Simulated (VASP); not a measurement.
# MgSe (F-43m) in VASP: further runs

Runs on MgSe. Level: PBEsol. Tasks: single point.

All numbers are computed with VASP 6.6.1; they aren't measurements. Logs are shortened: lines on timing, memory, paths and dates and some standing lists are left out, and cuts for length are marked.

**1. The cell of the first run**

The structure is cubic, space group F-43m (No. 216). Conventional cell: a = 6.420 Å, b = 6.420 Å, c = 6.420 Å, α = 90.00°, β = 90.00°, γ = 90.00°. Within 3.7 Å of Mg (site symmetry -43m) lie 4 Se at 2.78 Å. Se (site symmetry -43m) has 4 Mg at 2.78 Å within 3.7 Å.

**2. Single point, PBEsol (Ca replaced by Mg, lengths x 0.929, strained)**

Contents of INCAR:

```
PREC     = Accurate       # precision mode
ENCUT    = 600            # plane-wave cutoff, eV
EDIFF    = 1E-6           # SCF threshold, eV
ISMEAR   = 0              # smearing method
SIGMA    = 0.1            # smearing width, eV
LREAL    = False          # projectors in reciprocal space
LASPH    = True           # aspherical terms in the spheres
NELM     = 120            # most SCF steps
ALGO     = Normal         # electronic algorithm
ISIF     = 2              # what is computed and relaxed
LWAVE    = False          # write WAVECAR
LCHARG   = False          # write CHGCAR
GGA      = PS             # functional
NBANDS   = 11             # bands
GGA_COMPAT= False
```

Contents of KPOINTS:

```
regular mesh
0
Gamma
  6 6 6
```

Contents of POSCAR:

```
MgSe
1.0
    0.0000000000      3.2100666385      3.2100666385
    3.2100666385      0.0000000000      3.2100666385
    3.2100666385      3.2100666385      0.0000000000
Mg Se
1 1
Direct
    0.0000000000      0.0000000000      0.0000000000
    0.7500000000      0.7500000000      0.7500000000
```

Potentials or basis: VASP PAW PBE potentials, release 64 (Mg, Se).

Run with:

```bash
> cat potpaw_PBE.64/Mg/POTCAR potpaw_PBE.64/Se/POTCAR > POTCAR
> mpirun -np 1 vasp_std > vasp.out
```

OUTCAR:

```text
PREC = Accurate
   ENCUT = 600
   EDIFF = 1E-6
   ISMEAR = 0
   LREAL = False
   LASPH = True
   NELM = 120
   ISIF = 2
   GGA = PS

 ion  position               nearest neighbor table
   1  0.000  0.000  0.000-   2 2.78   2 2.78   2 2.78   2 2.78
   2  0.750  0.750  0.750-   1 2.78   1 2.78   1 2.78   1 2.78

  LATTYP: Found a face centered cubic cell.
 ALAT       =     6.4201332770

  Lattice vectors:

 A1 = (   0.0000000000,   3.2100666385,   3.2100666385)
 A2 = (   3.2100666385,   0.0000000000,   3.2100666385)
 A3 = (   3.2100666385,   3.2100666385,   0.0000000000)

Analysis of symmetry for initial positions (statically):
=====================================================================
 Subroutine PRICEL returns:
 Original cell was already a primitive cell.

 Routine SETGRP: Setting up the symmetry group for a
 face centered cubic supercell.

 Subroutine GETGRP returns: Found 24 space group operations
 (whereof 24 operations were pure point group operations)
 out of a pool of 48 trial point group operations.

The static configuration has the point symmetry T_d .

Analysis of symmetry for dynamics (positions and initial velocities):
=====================================================================
 Subroutine PRICEL returns:
 Original cell was already a primitive cell.

 Routine SETGRP: Setting up the symmetry group for a
 face centered cubic supercell.

 Subroutine GETGRP returns: Found 24 space group operations
 (whereof 24 operations were pure point group operations)
 out of a pool of 48 trial point group operations.

The dynamic configuration has the point symmetry T_d .

 Subroutine INISYM returns: Found 24 space group operations
 (whereof 24 operations are pure point group operations),
 and found     1 'primitive' translations

----------------------------------------------------------------------------------------

                                     Primitive cell

  volume of cell :      66.1564

  direct lattice vectors                    reciprocal lattice vectors
     0.000000000  3.210066638  3.210066638    -0.155760006  0.155760006  0.155760006
     3.210066638  0.000000000  3.210066638     0.155760006 -0.155760006  0.155760006
     3.210066638  3.210066638  0.000000000     0.155760006  0.155760006 -0.155760006

  length of vectors
     4.539719776  4.539719776  4.539719776     0.269784245  0.269784245  0.269784245

  position of ions in fractional coordinates (direct lattice)
     0.000000000  0.000000000  0.000000000
     0.750000000  0.750000000  0.750000000

  ion indices of the primitive-cell ions
   primitive index   ion index
                 1           1
                 2           2

----------------------------------------------------------------------------------------

 KPOINTS: regular mesh

Automatic generation of k-mesh.
 Grid dimensions read from file:
 generate k-points for:    6    6    6

 Generating k-lattice:

  Cartesian coordinates                     Fractional coordinates (reciprocal lattice)
    -0.025960001  0.025960001  0.025960001     0.166666667  0.000000000  0.000000000
     0.025960001 -0.025960001  0.025960001     0.000000000  0.166666667  0.000000000
     0.025960001  0.025960001 -0.025960001     0.000000000  0.000000000  0.166666667

  Length of vectors
     0.044964041  0.044964041  0.044964041

  Shift w.r.t. Gamma in fractional coordinates (k-lattice)
     0.000000000  0.000000000  0.000000000

 Subroutine IBZKPT returns following result:
 ===========================================

 Found     16 irreducible k-points:

 Following reciprocal coordinates:
            Coordinates               Weight
  0.000000  0.000000  0.000000      1.000000
  0.166667  0.000000  0.000000      8.000000
  0.333333  0.000000  0.000000      8.000000
  0.500000  0.000000  0.000000      4.000000
  0.166667  0.166667  0.000000      6.000000
  0.333333  0.166667  0.000000     24.000000
[... 8 lines left out ...]
 -0.333333  0.333333  0.166667     24.000000
 -0.333333  0.500000  0.166667     12.000000
   k-points           NKPTS =     16   k-points in BZ     NKDIM =     16   number of bands    NBANDS=     11
   number of dos      NEDOS =    301   number of ions     NIONS =      2
   total plane-waves  NPLWV =  46656
   dimension x,y,z NGX =    36 NGY =   36 NGZ =   36
   dimension x,y,z NGXF=    72 NGYF=   72 NGZF=   72
   ions per type =               1   1
   NGX,Y,Z   is equivalent  to a cutoff of  13.18, 13.18, 13.18 a.u.
   NGXF,Y,Z  is equivalent  to a cutoff of  26.37, 26.37, 26.37 a.u.
 SYSTEM =  unknown system
   PREC   = accura    normal or accurate (medium, high low for compatibility)
   ISTART =      0    job   : 0-new  1-cont  2-samecut
   ICHARG =      2    charge: 1-file 2-atom 10-const
   ISPIN  =      1    spin polarized calculation?
   LNONCOLLINEAR =      F non collinear calculations
   LSORBIT =      F    spin-orbit coupling
   LASPH  =      T    aspherical Exc in radial PAW
   ENCUT  =  600.0 eV  44.10 Ry    6.64 a.u.   9.07  9.07  9.07*2*pi/ulx,y,z
   NELM   =    120;   NELMIN=  2; NELMDL= -5     # of ELM steps
   EDIFF  = 0.1E-05   stopping-criterion for ELM
   LREAL  =      F    real-space projection
   EDIFFG = 0.1E-04   stopping-criterion for IOM
   NSW    =      0    number of steps for IOM
   IBRION =     -1    ionic relax: 0-MD 1-quasi-New 2-CG
   NFREE  =      0    steps in history (QN), initial steepest desc. (CG)
   ISIF   =      2    stress and relaxation
   ISYM   =      2    0-nonsym 1-usesym 2-fastsym
   POTIM  = 0.5000    time-step for ionic-motion
   TEBEG  =    0.0;   TEEND  =   0.0 temperature during run
   PSTRESS=    0.0 pullay stress
   NELECT =       8.0000    total number of electrons
   NUPDOWN=      -1.0000    fix difference up-down
   EMIN   =  10.00;   EMAX   =-10.00  energy-range for DOS
   EFERMI =   0.00;   METHOD = LEGACY
   ISMEAR =     0;   SIGMA  =   0.10  broadening in eV -4-tet -1-fermi 0-gaus
   EFERMI_NEDOS =   21; number of points for ismear=-14 and -15
   IALGO  =     38    algorithm
   IMIX   =      4    mixing-type and parameters
     AMIX     =   0.40;   BMIX     =  1.00
     AMIX_MAG =   1.60;   BMIX_MAG =  1.00
  volume/ion in A,a.u.               =      33.08       223.22
  Fermi-wavevector in a.u.,A,eV,Ry     =   0.809557  1.529841  8.917021  0.655383
  Thomas-Fermi vector in A             =   1.918570
   LORBIT       =      0    0 simple, 1 ext, 2 COOP (PROOUT), +10 PAW based schemes
   GGA     = PS    functional components
   LHFCALC =     F    Hartree Fock is set to
   AEXX    =    0.0000 exact exchange contribution
   IVDW    =     0    specifies the selected vdW correction
   LEPSILON=     F    determine dielectric tensor
   LRPA    =     F    only Hartree local field effects (RPA)
 non-spin polarized calculation
 Gauss-broadening in eV      SIGMA  =   0.10
  energy-cutoff  :      600.00
  volume of cell :       66.16
 maximum number of plane-waves:      2229
   NGX = 19   NGY = 19   NGZ = 19

 number of electron       7.9999999 magnetization

 Free energy of the ion-electron system (eV)
  ---------------------------------------------------
  ext. energy  EPLUGINS =         0.00000000
  ---------------------------------------------------
  free energy    TOTEN  =        -7.63922028 eV

  energy without entropy =       -7.63922028  energy(sigma->0) =       -7.63922028

 E-fermi :  -0.0997     XC(G=0):  -7.5175

 val. band max:       -0.5929646763   @ k =   0.0000   0.0000   0.0000
 cond. band min:       1.0440308474   @ k =   0.0000   0.0000   0.0000
 fundamental gap:      1.6369955237
 Fermi energy:        -0.0997414538

 k-point     1 :       0.0000    0.0000    0.0000
  band No.  band energies     occupation
      1     -11.6220      2.00000
      2      -0.5930      2.00000
      3      -0.5930      2.00000
      4      -0.5930      2.00000
      5       1.0440      0.00000
      6       5.8813      0.00000
      7       5.8813      0.00000
      8       5.8813      0.00000
      9       9.0736      0.00000
     10       9.0736      0.00000
     11       9.4419      0.00000

 k-point     2 :       0.1667    0.0000    0.0000
  band No.  band energies     occupation
      1     -11.5486      2.00000
      2      -1.5926      2.00000
      3      -0.6711      2.00000
      4      -0.6711      2.00000
      5       2.0555      0.00000
      6       5.5732      0.00000
      7       6.0881      0.00000
      8       6.0881      0.00000
      9       8.4596      0.00000
     10       8.4596      0.00000
     11       9.7136      0.00000

 k-point     3 :       0.3333    0.0000    0.0000
  band No.  band energies     occupation
      1     -11.3927      2.00000
      2      -2.6954      2.00000
      3      -0.8137      2.00000
      4      -0.8137      2.00000
      5       2.7721      0.00000
      6       5.9496      0.00000
      7       6.0536      0.00000
      8       6.0536      0.00000
      9       9.0367      0.00000
     10       9.0367      0.00000
     11       9.0560      0.00000

 k-point     4 :       0.5000    0.0000    0.0000
  band No.  band energies     occupation
      1     -11.3095      2.00000
      2      -3.1187      2.00000
      3      -0.8792      2.00000
      4      -0.8792      2.00000
      5       2.8106      0.00000
      6       5.8908      0.00000
      7       5.8908      0.00000
      8       6.4662      0.00000
      9       9.4267      0.00000
     10      10.9221      0.00000
     11      10.9221      0.00000

 k-point     5 :       0.1667    0.1667    0.0000
  band No.  band energies     occupation
      1     -11.5243      2.00000
      2      -1.6204      2.00000
      3      -0.8369      2.00000
      4      -0.8369      2.00000
      5       2.4236      0.00000
      6       5.0113      0.00000
      7       6.4618      0.00000
      8       6.4618      0.00000
      9       7.1931      0.00000
     10       9.4585      0.00000
     11      10.8785      0.00000
[... 99 lines left out ...]
 k-point    13 :       0.5000    0.5000    0.0000
  band No.  band energies     occupation
      1     -11.2088      2.00000
      2      -2.9526      2.00000
      3      -1.4331      2.00000
      4      -1.4331      2.00000
      5       2.8441      0.00000
      6       3.8201      0.00000
      7       8.1734      0.00000
      8       8.9580      0.00000
      9       8.9580      0.00000
     10      11.0638      0.00000
     11      11.7383      0.00000

 k-point    14 :       0.5000    0.3333    0.1667
  band No.  band energies     occupation
      1     -11.2884      2.00000
      2      -2.6770      2.00000
      3      -1.6382      2.00000
      4      -1.1583      2.00000
      5       4.0773      0.00000
      6       4.5533      0.00000
      7       5.7180      0.00000
      8       7.5076      0.00000
      9       8.2107      0.00000
     10      10.2503      0.00000
     11      11.5506      0.00000

 k-point    15 :      -0.3333    0.3333    0.1667
  band No.  band energies     occupation
      1     -11.2328      2.00000
      2      -2.7458      2.00000
      3      -1.9055      2.00000
      4      -1.3087      2.00000
      5       4.3217      0.00000
      6       4.7047      0.00000
      7       6.1261      0.00000
      8       7.2929      0.00000
      9       8.1812      0.00000
     10      10.1702      0.00000
     11      11.4375      0.00000

 k-point    16 :      -0.3333    0.5000    0.1667
  band No.  band energies     occupation
      1     -11.2069      2.00000
      2      -2.7511      2.00000
      3      -1.8057      2.00000
      4      -1.5783      2.00000
      5       3.7664      0.00000
      6       4.6644      0.00000
      7       6.7654      0.00000
      8       7.1521      0.00000
      9       9.0695      0.00000
     10      10.9451      0.00000
     11      11.3882      0.00000

------------------------ aborting loop because EDIFF is reached ----------------------------------------

  FORCE on cell =-STRESS in cart. coord.  units (eV):
  Direction    XX          YY          ZZ          XY          YZ          ZX
  --------------------------------------------------------------------------------------
  -------------------------------------------------------------------------------------
  Total       -2.8610629     -2.8610629     -2.8610629     -0.0000000     -0.0000000     -0.0000000
  in kB      -69.2892473    -69.2892473    -69.2892473     -0.0000000     -0.0000000     -0.0000000
  external PRESSURE =     -69.2892473 kB  Pullay stress =       0.0000000 kB

 VOLUME and BASIS-vectors are now :
 -----------------------------------------------------------------------------
  energy-cutoff  :      600.00
  volume of cell :       66.16
      direct lattice vectors                 reciprocal lattice vectors
     0.000000000  3.210066638  3.210066638    -0.155760006  0.155760006  0.155760006
     3.210066638  0.000000000  3.210066638     0.155760006 -0.155760006  0.155760006
     3.210066638  3.210066638  0.000000000     0.155760006  0.155760006 -0.155760006

 POSITION                                       TOTAL-FORCE (eV/Angst)
 -----------------------------------------------------------------------------------
      0.00000      0.00000      0.00000        -0.000000     -0.000000     -0.000000
      4.81510      4.81510      4.81510         0.000000      0.000000      0.000000
 -----------------------------------------------------------------------------------
    total drift:                               -0.000000     -0.000000     -0.000000

  FREE ENERGIE OF THE ION-ELECTRON SYSTEM (eV)
  ---------------------------------------------------
  free  energy   TOTEN  =        -7.6392202832 eV

  energy  without entropy=       -7.6392202832  energy(sigma->0) =       -7.63922028
```

Wall time 9.2 s (1 thread of Intel Xeon Platinum 8488C (Sapphire Rapids), shared host); peak memory 0.2 GiB.

Results:

* Free energy: -7.6392 eV
* Pressure: -6.9 GPa
* Band gap on the k mesh: 1.64 eV, direct

Caveat: the cell differs from its parent crystal (Ca replaced by Mg, lengths x 0.929, strained); the PAW data sets were made with another functional, which shifts forces and pressure a little.

**3. Single point, PBEsol (Ca replaced by Mg, lengths x 0.929, strained)**

Contents of INCAR:

```
SYSTEM = MgSe
PREC = Accurate ; ENCUT = 600
EDIFF = 1E-6 ; ISMEAR = 0
SIGMA = 0.02 ; LREAL = .False.
LASPH = .True. ; NELM = 120
ALGO = Normal ; ISIF = 2
LWAVE = .False. ; LCHARG = .False.
GGA = PS ; NBANDS = 11
GGA_COMPAT = .False.
```

Contents of KPOINTS:

```
regular mesh
0
Gamma
  8 8 8
  0 0 0
```

POSCAR is that of step 2.

Potentials or basis: VASP PAW PBE potentials, release 64 (Mg, Se).

Run with:

```bash
> cat potpaw_PBE.64/Mg/POTCAR potpaw_PBE.64/Se/POTCAR > POTCAR
> mpirun -np 1 vasp_std > vasp.out
```

OUTCAR:

```text
SYSTEM = MgSe
   PREC = Accurate
   ENCUT = 600
   EDIFF = 1E-6
   ISMEAR = 0
   LREAL = .False.
   LASPH = .True.
   NELM = 120
   ISIF = 2
   GGA = PS

 ion  position               nearest neighbor table
   1  0.000  0.000  0.000-   2 2.78   2 2.78   2 2.78   2 2.78
   2  0.750  0.750  0.750-   1 2.78   1 2.78   1 2.78   1 2.78

  LATTYP: Found a face centered cubic cell.
 ALAT       =     6.4201332770

  Lattice vectors:

 A1 = (   0.0000000000,   3.2100666385,   3.2100666385)
 A2 = (   3.2100666385,   0.0000000000,   3.2100666385)
 A3 = (   3.2100666385,   3.2100666385,   0.0000000000)

Analysis of symmetry for initial positions (statically):
=====================================================================
 Subroutine PRICEL returns:
 Original cell was already a primitive cell.

 Routine SETGRP: Setting up the symmetry group for a
 face centered cubic supercell.

 Subroutine GETGRP returns: Found 24 space group operations
 (whereof 24 operations were pure point group operations)
 out of a pool of 48 trial point group operations.

The static configuration has the point symmetry T_d .

Analysis of symmetry for dynamics (positions and initial velocities):
[... 171 lines left out ...]
      4      -0.5941      2.00000
      5       1.0435      0.00000
      6       5.8810      0.00000
      7       5.8810      0.00000
      8       5.8810      0.00000
      9       9.0732      0.00000
     10       9.0732      0.00000
     11       9.4415      0.00000
[... 309 lines left out ...]
 k-point    24 :      -0.3750    0.2500    0.1250
  band No.  band energies     occupation
      1     -11.2602      2.00000
      2      -2.8812      2.00000
      3      -1.6557      2.00000
      4      -1.1252      2.00000
      5       3.9424      0.00000
      6       4.8105      0.00000
      7       6.3510      0.00000
      8       6.9513      0.00000
      9       8.4795      0.00000
     10      10.1004      0.00000
     11      11.2437      0.00000

 [... further k-points ...]

------------------------ aborting loop because EDIFF is reached ----------------------------------------

  FORCE on cell =-STRESS in cart. coord.  units (eV):
  Direction    XX          YY          ZZ          XY          YZ          ZX
  --------------------------------------------------------------------------------------
  -------------------------------------------------------------------------------------
  Total       -2.8617647     -2.8617647     -2.8617647      0.0000000      0.0000000     -0.0000000
  in kB      -69.3062431    -69.3062431    -69.3062431      0.0000000      0.0000000     -0.0000000
  external PRESSURE =     -69.3062431 kB  Pullay stress =       0.0000000 kB

 VOLUME and BASIS-vectors are now :
 -----------------------------------------------------------------------------
  energy-cutoff  :      600.00
  volume of cell :       66.16
      direct lattice vectors                 reciprocal lattice vectors
     0.000000000  3.210066638  3.210066638    -0.155760006  0.155760006  0.155760006
     3.210066638  0.000000000  3.210066638     0.155760006 -0.155760006  0.155760006
     3.210066638  3.210066638  0.000000000     0.155760006  0.155760006 -0.155760006

 POSITION                                       TOTAL-FORCE (eV/Angst)
 -----------------------------------------------------------------------------------
      0.00000      0.00000      0.00000        -0.000000      0.000000      0.000000
      4.81510      4.81510      4.81510         0.000000     -0.000000     -0.000000
 -----------------------------------------------------------------------------------
    total drift:                               -0.000000     -0.000000     -0.000000

  FREE ENERGIE OF THE ION-ELECTRON SYSTEM (eV)
  ---------------------------------------------------
  free  energy   TOTEN  =        -7.6400509813 eV

  energy  without entropy=       -7.6400509813  energy(sigma->0) =       -7.64005098
```

stdout:

```text
POSCAR found type information on POSCAR MgSe
 POSCAR found :  2 types and       2 ions
 scaLAPACK will be used
 -----------------------------------------------------------------------------
|                                                                             |
|                                                                             |
|     You enforced a specific xc type in the INCAR file but a different       |
|     I HOPE YOU KNOW WHAT YOU ARE DOING!                                     |
|                                                                             |
 -----------------------------------------------------------------------------

 LDA part: xc-table for (Slater+PW92), standard interpolation
 POSCAR, INCAR and KPOINTS ok, starting setup
 FFT: planning ... GRIDC
 FFT: planning ... GRID_SOFT
 FFT: planning ... GRID
 WAVECAR not read
 entering main loop
```

Run time: 13 s. Hardware: 1 thread of Intel Xeon Platinum 8488C (Sapphire Rapids), shared host; peak memory 0.21 GiB.

What came out:

* Free energy: -7.6401 eV
* Pressure: -6.9 GPa
* Band gap on the k mesh: 1.64 eV, direct

Levels at points of the mesh, in eV from the valence-band top:
```
           k point  band 1  band 2  band 3  band 4  band 5  band 6  band 7  band 8  band 9
(0.00, 0.00, 0.00)  -11.03    0.00    0.00    0.00    1.64    6.48    6.48    6.48    9.67
(0.50, 0.00, 0.00)  -10.72   -2.53   -0.29   -0.29    3.40    6.48    6.48    7.06   10.02
(0.50, 0.50, 0.00)  -10.62   -2.36   -0.84   -0.84    3.44    4.41    8.77    9.55    9.55
```

Caveat: the cell differs from its parent crystal (Ca replaced by Mg, lengths x 0.929, strained); the PAW data sets were made with another functional, which shifts forces and pressure a little.
